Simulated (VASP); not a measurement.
Here is a VASP 6.6.1 calculation.

The input INCAR:

```
PREC     = Accurate       # precision mode
ENCUT    = 500            # plane-wave cutoff, eV
EDIFF    = 1E-6           # SCF threshold, eV
ISMEAR   = 0              # smearing method
SIGMA    = 0.02           # smearing width, eV
LREAL    = False          # projectors in reciprocal space
LASPH    = True           # aspherical terms in the spheres
NELM     = 120            # most SCF steps
ALGO     = Normal         # electronic algorithm
ISIF     = 2              # what is computed and relaxed
LWAVE    = False          # write WAVECAR
LCHARG   = True           # write CHGCAR
GGA      = PE             # functional
IVDW     = 12             # dispersion correction
LELF     = True           # ELF
LVHAR    = True         
NBANDS   = 11             # bands
GGA_COMPAT= False
```

File KPOINTS:

```
regular mesh
0
Gamma
  10 10 10
```

POSCAR

```
Si
1.0
    0.0000000000      2.7105460631      2.7105460631
    2.7105460631      0.0000000000      2.7105460631
    2.7105460631      2.7105460631      0.0000000000
Si
2
Direct
    0.0000000000      0.0000000000      0.0000000000
    0.2500000000      0.2500000000      0.2500000000
```

Potentials or basis: VASP PAW PBE potentials, release 64 (Si).

Run with:

```bash
$ cat potpaw_PBE.64/Si/POTCAR > POTCAR
$ mpirun -np 1 vasp_std > vasp.out
```

(1) Predict the band gap on the k mesh.

(2) Estimate the pressure.

Answers

(1) 0.57 eV (least direct gap 2.57 eV).

(2) -0.1 GPa.

Time and hardware: the PBE+D3(BJ) single point behind this (2 atoms in its input) needed 13 s of wall time on one MPI rank of Intel Xeon 8481C. The host was shared with other jobs.
